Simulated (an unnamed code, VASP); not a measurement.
# Two plane-wave programs on Si

```
CELL_PARAMETERS angstrom
-3.21227 3.21227 3.53767
3.21227 -3.21227 3.53767
3.21227 3.21227 -3.53767
ATOMIC_POSITIONS crystal
Si 0.20479 0.20479 0.20479
Si 0.50000 0.00000 0.29521
Si 0.29521 0.50000 0.00000
Si 0.00000 0.29521 0.50000
Si 0.79521 0.79521 0.79521
Si 0.50000 0.00000 0.70479
Si 0.70479 0.50000 0.00000
Si 0.00000 0.70479 0.50000
```

Alike in both runs: task single point; functional PBEsol; k mesh 10 × 10 × 10; occupations gaussian, width 0.15 eV; no spin polarisation.

|  | VASP | unnamed code |
| --- | --- | --- |
| version | VASP 6.6.1 | unnamed code |
| potentials or method | VASP PAW PBE potentials, release 64 (Si) | scalar-relativistic, plane waves, PAW |
| plane-wave cutoff (eV) | 520 | 420 |
| valence electrons in the cell | 32 | 32 |

|  | VASP | unnamed code | unnamed code less VASP |
| --- | --- | --- | --- |
| gap on the k mesh at the Fermi level (eV) | none | none | - |
| pressure (GPa) | -1.1 | -1.2 | -0.12 |
| traceless stress, the component that is largest in VASP (GPa) | -9.38 | -9.36 | +0.018 |
| rms of the force components (eV/Å) | 0.341 | 0.338 | -0.0028 |

VASP's potentials were made for PBE, not for PBEsol, and the unnamed code warns of the same on its side. Atom by atom the forces differ by 0.007 eV/Å (rms over components). A gap of «none» marks a metal or a gap that the smearing closes.

How long it took:

|  | VASP | unnamed code |
| --- | --- | --- |
| wall time | not given | 2.7 s |
| run on | 1 core | 4 threads |
| processor | AMD EPYC 9R45 (Zen 5) | AMD EPYC 9R45 (Zen 5) |
| launch command | `mpirun -np 1 vasp_std > vasp.out` | `dft run input.yaml --threads 4 --pin off --max-ram 8192MiB --backend cpu --events-out ev --progress --plain --runs-dir out` |

Each time is that of a single run on a host shared with other jobs, which can slow it. A time includes anything else that the run computed. The unnamed code was a development build. These times show the scale of the cost.
